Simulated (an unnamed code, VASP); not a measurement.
**Mn: VASP beside the unnamed code**

Contents of INCAR:

```
PREC = Accurate
ENCUT = 500
EDIFF = 1E-7
ISMEAR = 0
SIGMA = 0.1
LREAL = False
LASPH = True
NELM = 120
ALGO = Normal
ISIF = 3
LWAVE = False
LCHARG = False
GGA = PS
IBRION = 2
NSW = 80
EDIFFG = -0.05
GGA_COMPAT = False
NELMIN = 4
```

Contents of KPOINTS:

```
regular mesh
0
Gamma
  12 12 6
```

Contents of POSCAR:

```
Mn
1.0
    2.6101035807      0.0000000000      0.0000000000
   -1.3050517904      2.2604160074      0.0000000000
    0.0000000000      0.0000000000      4.2627114095
Mn
2
Direct
    0.3333333333      0.6666666667      0.2500000000
    0.6666666667      0.3333333333      0.7500000000
```

Input for the unnamed code:

```yaml
crystal:
  lattice:
    - [2.6101035807, 0.0, 0.0]
    - [-1.3050517904, 2.2604160074, 0.0]
    - [0.0, 0.0, 4.2627114095]
  atoms:
    - { symbol: Mn, position: [0.3333333333, 0.6666666667, 0.25] }
    - { symbol: Mn, position: [0.6666666667, 0.3333333333, 0.75] }
basis:
  ecutwfc: 420
kpoints:
  mp_grid: { grid: [12, 12, 6] }
hamiltonian:
  xc: pbesol
scf:
  occupations: { method: gaussian, width: 0.1 }
output:
  forces: true
  stress: true
  eigenvalues: true
relax:
  adjacent_minimum: "off"
  f_tol: 0.05
  max_steps: 60
  cell: { stress_tol: 0.5 }
```

Alike in both runs: task relaxation of cell and atoms; functional PBEsol; k mesh 12 × 12 × 6; occupations gaussian, width 0.1 eV; no spin polarisation.

|  | VASP | unnamed code |
| --- | --- | --- |
| version | VASP 6.6.1 | unnamed code |
| potentials or method | VASP PAW PBE potentials, release 64 (Mn_pv), cutoff 500 eV | scalar-relativistic, plane waves, PAW |
| valence electrons in the cell | 26 | 30 |

```csv
,VASP,unnamed code,unnamed code less VASP
"gap on the k mesh at the Fermi level, each at its own relaxed structure (eV)",none,none,-
relaxed volume (Å³/atom),10.32,10.34,+0.015
relaxed cell length with the largest relative difference (Å),3.971,3.975,+0.0032
```

VASP's potentials were made for PBE, not for PBEsol. A gap of «none» marks a metal or a gap that the smearing closes. VASP's potentials hold 26 valence electrons a cell and the unnamed code's 30, so a difference there can come from the potentials and not from the codes.

Noted on VASP's run: the volume moved by over 15 %.

Cost of the runs:

- unnamed code: 13 s of wall time on 1 thread of an AMD EPYC 7R43 (Zen 3), started by `dft run input.yaml --threads 1 --pin off --max-ram 2560MiB --backend cpu --events-out ev --progress --plain --runs-dir out`.

Each run was timed once on a host shared with other jobs, which can slow it. The unnamed code's time covers its whole relaxation, of 5 steps. The unnamed code was a development build.
